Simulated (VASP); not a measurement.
# AgI2 (P-3m1) in VASP: notebook

The runs below take AgI2 through relaxation of cell and atoms, single point, with PBE+D3(BJ).

Program: VASP 6.6.1. These are calculated values, not measurements. Logs are shortened: lines on timing, memory, paths and dates and some standing lists are left out, and cuts for length are marked.

### Step 1. The cell of the first run

Symmetry: P-3m1, No. 164, trigonal system. Conventional cell: a = 4.235 Å, b = 4.235 Å, c = 5.921 Å, α = 90.00°, β = 90.00°, γ = 120.00°. Within 3.9 Å of Ag (site symmetry -3m) lie 6 I at 2.94 Å. Within 3.9 Å of I (site symmetry 3m) lie 3 Ag at 2.94 Å and 3 I at 3.61 Å.

### Step 2. Relaxation of cell and atoms, PBE+D3(BJ)

Contents of INCAR:

```
SYSTEM = AgI2
PREC = Accurate
ENCUT = 600
EDIFF = 1E-7
ISMEAR = 0
SIGMA = 0.1
LREAL = .False.
LASPH = .True.
NELM = 100
ALGO = Normal
ISIF = 3
LWAVE = .False.
LCHARG = .False.
GGA = PE
IVDW = 12
IBRION = 2
NSW = 100
EDIFFG = -0.01
```

Contents of KPOINTS:

```
regular mesh
0
Gamma
  12 12 8
  0 0 0
```

Contents of POSCAR:

```
AgI2
1.0
    4.2348102580      0.0000000000      0.0000000000
   -2.1174051290      3.6674532636      0.0000000000
    0.0000000000      0.0000000000      5.9210821788
Ag I
1 2
Direct
    0.0000000000      0.0000000000      0.0000000000
    0.3333333333      0.6666666667      0.2754622697
    0.6666666667      0.3333333333      0.7245377303
```

Potentials or basis: VASP PAW PBE potentials, release 64 (Ag, I).

Run with:

```console
$ cat potpaw_PBE.64/Ag/POTCAR potpaw_PBE.64/I/POTCAR > POTCAR
$ mpirun -np 1 vasp_std > vasp.out
```

OUTCAR:

```text
SYSTEM = AgI2
   PREC = Accurate
   ENCUT = 600
   EDIFF = 1E-7
   ISMEAR = 0
   LREAL = .False.
   LASPH = .True.
   NELM = 100
   ISIF = 3
   GGA = PE
   IVDW = 12
   IBRION = 2
   NSW = 100
   EDIFFG = -0.01
 IVDW          = 12

 ion  position               nearest neighbor table
   1  0.000  0.000  0.000-   2 2.94   3 2.94   2 2.94   3 2.94   3 2.94   2 2.94
   2  0.333  0.667  0.275-   1 2.94   1 2.94   1 2.94
   3  0.667  0.333  0.725-   1 2.94   1 2.94   1 2.94

  LATTYP: Found a hexagonal cell.
 ALAT       =     4.2348102580
 C/A-ratio  =     1.3981930283

  Lattice vectors:

 A1 = (   4.2348102580,   0.0000000000,   0.0000000000)
 A2 = (  -2.1174051290,   3.6674532636,   0.0000000000)
 A3 = (   0.0000000000,   0.0000000000,   5.9210821788)

Analysis of symmetry for initial positions (statically):
=====================================================================
 Subroutine PRICEL returns:
 Original cell was already a primitive cell.

 Routine SETGRP: Setting up the symmetry group for a
 hexagonal supercell.

 Subroutine GETGRP returns: Found 12 space group operations
 (whereof 12 operations were pure point group operations)
 out of a pool of 24 trial point group operations.

The static configuration has the point symmetry D_3d.

Analysis of symmetry for dynamics (positions and initial velocities):
=====================================================================
 Subroutine PRICEL returns:
 Original cell was already a primitive cell.

 Routine SETGRP: Setting up the symmetry group for a
 hexagonal supercell.

 Subroutine GETGRP returns: Found 12 space group operations
 (whereof 12 operations were pure point group operations)
 out of a pool of 24 trial point group operations.

The dynamic configuration has the point symmetry D_3d.

 Subroutine INISYM returns: Found 12 space group operations
 (whereof 12 operations are pure point group operations),
 and found     1 'primitive' translations

----------------------------------------------------------------------------------------

                                     Primitive cell

  volume of cell :      91.9601

  direct lattice vectors                    reciprocal lattice vectors
     4.234810258  0.000000000  0.000000000     0.236138089  0.136334389  0.000000000
    -2.117405129  3.667453264  0.000000000     0.000000000  0.272668778  0.000000000
     0.000000000  0.000000000  5.921082179     0.000000000  0.000000000  0.168888046

  length of vectors
     4.234810258  4.234810258  5.921082179     0.272668778  0.272668778  0.168888046

  position of ions in fractional coordinates (direct lattice)
     0.000000000  0.000000000  0.000000000
     0.333333333  0.666666667  0.275462270
     0.666666667  0.333333333  0.724537730

[... 66 lines left out ...]
   NGXF,Y,Z  is equivalent  to a cutoff of  28.27, 28.27, 26.95 a.u.
 SYSTEM =  AgI2
   PREC   = accura    normal or accurate (medium, high low for compatibility)
   ISTART =      0    job   : 0-new  1-cont  2-samecut
   ICHARG =      2    charge: 1-file 2-atom 10-const
   ISPIN  =      1    spin polarized calculation?
   LNONCOLLINEAR =      F non collinear calculations
   LSORBIT =      F    spin-orbit coupling
   LASPH  =      T    aspherical Exc in radial PAW
   ENCUT  =  600.0 eV  44.10 Ry    6.64 a.u.   8.46  8.46 11.83*2*pi/ulx,y,z
   NELM   =    100;   NELMIN=  2; NELMDL= -5     # of ELM steps
   EDIFF  = 0.1E-06   stopping-criterion for ELM
   LREAL  =      F    real-space projection
   EDIFFG = -.1E-01   stopping-criterion for IOM
   NSW    =    100    number of steps for IOM
   IBRION =      2    ionic relax: 0-MD 1-quasi-New 2-CG
   NFREE  =      1    steps in history (QN), initial steepest desc. (CG)
   ISIF   =      3    stress and relaxation
   ISYM   =      2    0-nonsym 1-usesym 2-fastsym
   POTIM  = 0.5000    time-step for ionic-motion
   TEBEG  =    0.0;   TEEND  =   0.0 temperature during run
   PSTRESS=    0.0 pullay stress
   NELECT =      25.0000    total number of electrons
   NUPDOWN=      -1.0000    fix difference up-down
   EMIN   =  10.00;   EMAX   =-10.00  energy-range for DOS
   EFERMI =   0.00;   METHOD = LEGACY
   ISMEAR =     0;   SIGMA  =   0.10  broadening in eV -4-tet -1-fermi 0-gaus
   EFERMI_NEDOS =   21; number of points for ismear=-14 and -15
   IALGO  =     38    algorithm
   IMIX   =      4    mixing-type and parameters
     AMIX     =   0.40;   BMIX     =  1.00
     AMIX_MAG =   1.60;   BMIX_MAG =  1.00
  volume/ion in A,a.u.               =      30.65       206.86
  Fermi-wavevector in a.u.,A,eV,Ry     =   1.060527  2.004105 15.302703  1.124717
  Thomas-Fermi vector in A             =   2.195911
   LORBIT       =      0    0 simple, 1 ext, 2 COOP (PROOUT), +10 PAW based schemes
   GGA     = PE    functional components
   LHFCALC =     F    Hartree Fock is set to
   AEXX    =    0.0000 exact exchange contribution
   IVDW    =    12    specifies the selected vdW correction
   LEPSILON=     F    determine dielectric tensor
   LRPA    =     F    only Hartree local field effects (RPA)
 conjugate gradient relaxation of ions
 non-spin polarized calculation
 Gauss-broadening in eV      SIGMA  =   0.10
  energy-cutoff  :      600.00
  volume of cell :       91.96
 maximum number of plane-waves:      3125
 NGX is ok and might be reduce to    36
   NGX = 17   NGY = 17   NGZ = 23

--------------------------------------- Ionic step        1  -------------------------------------------

 number of electron      25.0000003 magnetization

 Free energy of the ion-electron system (eV)
  ---------------------------------------------------
  ext. energy  EPLUGINS =         0.00000000
  ---------------------------------------------------
  free energy    TOTEN  =        -5.93763867 eV

  energy without entropy =       -5.91946726  energy(sigma->0) =       -5.92855296

------------------------ aborting loop because EDIFF is reached ----------------------------------------

 Edisp (eV)   -1.17776

 E8    (eV) :    -0.5246
[... 237 lines left out ...]
--------------------------------------- Ionic step        7  -------------------------------------------

 number of electron      24.9999998 magnetization

 Free energy of the ion-electron system (eV)
  ---------------------------------------------------
  ext. energy  EPLUGINS =         0.00000000
  ---------------------------------------------------
  free energy    TOTEN  =        -5.94000401 eV

  energy without entropy =       -5.92196594  energy(sigma->0) =       -5.93098497

 E-fermi :   4.7555     XC(G=0):  -9.3311

 val. band max:        4.7479774723   @ k =   0.3333   0.0833   0.0000
 cond. band min:       4.7574359485   @ k =   0.2500   0.1667   0.5000
 fundamental gap:      0.0094584762
 Fermi energy:         4.7555123089

 k-point     1 :       0.0000    0.0000    0.0000
  band No.  band energies     occupation
      1      -8.4414      2.00000
      2      -7.1028      2.00000
      3      -0.2231      2.00000
      4       0.4134      2.00000
      5       0.4134      2.00000
      6       1.2543      2.00000
[... 433 lines left out ...]
      3       0.0181      2.00000
      4       0.4560      2.00000
      5       0.5829      2.00000
      6       1.1209      2.00000
[... 8 lines left out ...]
     15       9.6892      0.00000
     16      10.8224      0.00000

 [... further k-points ...]

------------------------ aborting loop because EDIFF is reached ----------------------------------------

 Edisp (eV)   -1.17679

 E8    (eV) :    -0.5241
[... 26 lines left out ...]
  FREE ENERGIE OF THE ION-ELECTRON SYSTEM (eV)
  ---------------------------------------------------
  free  energy   TOTEN  =        -7.1167909348 eV

  energy  without entropy=       -7.0987528638  energy(sigma->0) =       -7.10777190

 reached required accuracy - stopping structural energy minimisation
```

OSZICAR:

```text
N       E                     dE             d eps       ncg     rms          rms(c)
DAV:   1     0.151639961815E+03    0.15164E+03   -0.11468E+04  4200   0.146E+03
DAV:   2     0.779704756244E+00   -0.15086E+03   -0.14857E+03  5304   0.254E+02
DAV:   3    -0.608392992125E+01   -0.68636E+01   -0.68261E+01  5240   0.576E+01
[... 62 lines left out ...]
DAV:   4    -0.594000405342E+01    0.10259E-04   -0.33615E-05  4816   0.479E-02    0.114E-02
DAV:   5    -0.594000402481E+01    0.28612E-07   -0.20801E-06  5040   0.166E-02    0.124E-02
DAV:   6    -0.594000416219E+01   -0.13738E-06   -0.36178E-07  4720   0.657E-03    0.638E-03
DAV:   7    -0.594000397385E+01    0.18834E-06   -0.85657E-07  4328   0.134E-02    0.347E-03
DAV:   8    -0.594000400621E+01   -0.32355E-07   -0.15516E-07  2328   0.282E-03
   7 F= -.71167909E+01 E0= -.71077719E+01  d E =-.241173E-04
```

Wall time 8.7 min (1 thread of Intel Xeon Platinum 8488C (Sapphire Rapids), shared host); peak memory 0.44 GiB.

Results:

```
Free energy                            : -7.1168 eV
Relaxed volume                         : 30.67 Å³/atom
Relaxed cell                           : a = 4.258 Å, b = 4.258 Å, c = 5.859 Å, α = 90.00°, β = 90.00°, γ = 120.00°
Space group after relaxing (to 0.05 Å) : P-3m1 (No. 164)
Energy gained by relaxing              : 0.5 meV/atom
Ionic steps                            : 7
Pressure after relaxing                : 0.0 GPa
Largest force after relaxing           : 0.008 eV/Å
Dispersion energy per atom             : -0.392 eV
```

Forces on the atoms (eV/Å):
```
Ag   0.000  0.000  0.000
I    0.000  0.000  0.008
I    0.000  0.000 -0.008
```

Step by step:
| step | energy change (eV) | largest force (eV/Å) | pressure (GPa) | volume (Å³) |
| --- | --- | --- | --- | --- |
| 1 | 0.0000 | 0.0479 | -0.08 | 91.96 |
| 2 | -0.0005 | 0.0248 | 0.03 | 91.76 |
| 3 | -0.0008 | 0.0001 | 0.15 | 91.55 |
| 4 | -0.0012 | 0.0019 | 0.06 | 91.78 |
| 5 | -0.0014 | 0.0040 | -0.03 | 92.04 |
| 6 | -0.0014 | 0.0041 | -0.04 | 92.07 |
| 7 | -0.0014 | 0.0079 | -0.01 | 92.00 |

Final structure:
```yaml
crystal:
  lattice:
    - [4.25796, 0.00000, 0.00000]
    - [-2.12898, 3.68750, 0.00000]
    - [0.00000, 0.00000, 5.85917]
  atoms:
    - { symbol: Ag, position: [0.00000, 0.00000, 0.00000] }
    - { symbol: I, position: [0.33333, 0.66667, 0.27409] }
    - { symbol: I, position: [0.66667, 0.33333, 0.72591] }
```

Caveat: spin-orbit coupling is left out, which moves the levels of the heavy elements; an odd number of electrons without spin polarisation forces a metal; a magnetic or distorted state may lie lower; pairwise dispersion overbinds metals, which lowers pressure and volume.

### Step 3. Single point, PBE+D3(BJ)

Contents of INCAR:

```
PREC = Accurate
ENCUT = 520
EDIFF = 1E-7
ISMEAR = 0
SIGMA = 0.1
LREAL = F
LASPH = T
NELM = 100
ALGO = Normal
ISIF = 2
LWAVE = F
LCHARG = F
GGA = PE
IVDW = 12
NBANDS = 20
```

Contents of KPOINTS:

```
regular mesh
0
Gamma
  6 6 4
```

POSCAR is that of step 2.

Potentials or basis: VASP PAW PBE potentials, release 64 (Ag, I).

Run with:

```console
$ cat potpaw_PBE.64/Ag/POTCAR potpaw_PBE.64/I/POTCAR > POTCAR
$ mpirun -np 1 vasp_std > vasp.out
```

OUTCAR:

```text
PREC = Accurate
   ENCUT = 520
   EDIFF = 1E-7
   ISMEAR = 0
   LREAL = F
   LASPH = T
   NELM = 100
   ISIF = 2
   GGA = PE
   IVDW = 12
 IVDW          = 12

 ion  position               nearest neighbor table
   1  0.000  0.000  0.000-   2 2.94   3 2.94   2 2.94   3 2.94   3 2.94   2 2.94
   2  0.333  0.667  0.275-   1 2.94   1 2.94   1 2.94
   3  0.667  0.333  0.725-   1 2.94   1 2.94   1 2.94

  LATTYP: Found a hexagonal cell.
 ALAT       =     4.2348102580
 C/A-ratio  =     1.3981930283

[... 741 lines left out ...]

 Edisp (eV)   -1.17776

 E8    (eV) :    -0.5246

  FORCE on cell =-STRESS in cart. coord.  units (eV):
  Direction    XX          YY          ZZ          XY          YZ          ZX
  --------------------------------------------------------------------------------------
  -------------------------------------------------------------------------------------
  Total      -0.02921    -0.02921    -0.13506     0.00000    -0.00000     0.00000
  in kB      -0.50883    -0.50883    -2.35305     0.00000    -0.00000     0.00000
  external pressure =       -1.12 kB  Pullay stress =        0.00 kB

 VOLUME and BASIS-vectors are now :
 -----------------------------------------------------------------------------
  energy-cutoff  :      520.00
  volume of cell :       91.96
      direct lattice vectors                 reciprocal lattice vectors
     4.234810258  0.000000000  0.000000000     0.236138089  0.136334389  0.000000000
    -2.117405129  3.667453264  0.000000000     0.000000000  0.272668778  0.000000000
     0.000000000  0.000000000  5.921082179     0.000000000  0.000000000  0.168888046

 POSITION                                       TOTAL-FORCE (eV/Angst)
 -----------------------------------------------------------------------------------
      0.00000      0.00000      0.00000         0.000000      0.000000      0.000000
     -0.00000      2.44497      1.63103        -0.000000      0.000000     -0.032549
      2.11741      1.22248      4.29005         0.000000     -0.000000      0.032549
 -----------------------------------------------------------------------------------
    total drift:                                0.000000     -0.000000      0.000000

  FREE ENERGIE OF THE ION-ELECTRON SYSTEM (eV)
  ---------------------------------------------------
  free  energy   TOTEN  =        -7.1244805276 eV

  energy  without entropy=       -7.1079195944  energy(sigma->0) =       -7.11620006
```

Wall time 25 s (1 thread of Intel Xeon Platinum 8488C (Sapphire Rapids), shared host); peak memory 0.24 GiB.

Results:

```yaml
Free_energy: -7.1245 eV
Pressure: -0.1 GPa
Largest_force: 0.033 eV/Å
Dispersion_energy_per_atom: -0.393 eV
```

Forces in eV/Å, atoms in the order of the input:
```
Ag   0.000  0.000  0.000
I    0.000  0.000 -0.033
I    0.000  0.000  0.033
```

Stress tensor (GPa, compression positive):
```
-0.05  0.00  0.00
 0.00 -0.05  0.00
 0.00  0.00 -0.24
```

Levels at points of the mesh, in eV from the Fermi level:
```csv
k point,band 10,band 11,band 12,band 13,band 14,band 15,band 16,band 17
"(0.00, 0.00, 0.00)",-0.82,-0.52,-0.52,-0.06,3.04,4.11,6.63,6.63
"(0.50, 0.00, 0.00)",-2.81,-2.52,-0.93,0.19,3.72,5.23,5.33,6.29
"(0.00, 0.00, 0.50)",-1.36,-1.36,0.11,0.11,4.61,4.73,6.09,6.09
"(0.50, 0.00, 0.50)",-1.69,-1.25,-0.90,-0.32,3.37,4.76,5.97,7.38
```

Caveat: spin-orbit coupling is left out, which moves the levels of the heavy elements; an odd number of electrons without spin polarisation forces a metal; a magnetic or distorted state may lie lower; pairwise dispersion overbinds metals, which lowers pressure and volume.
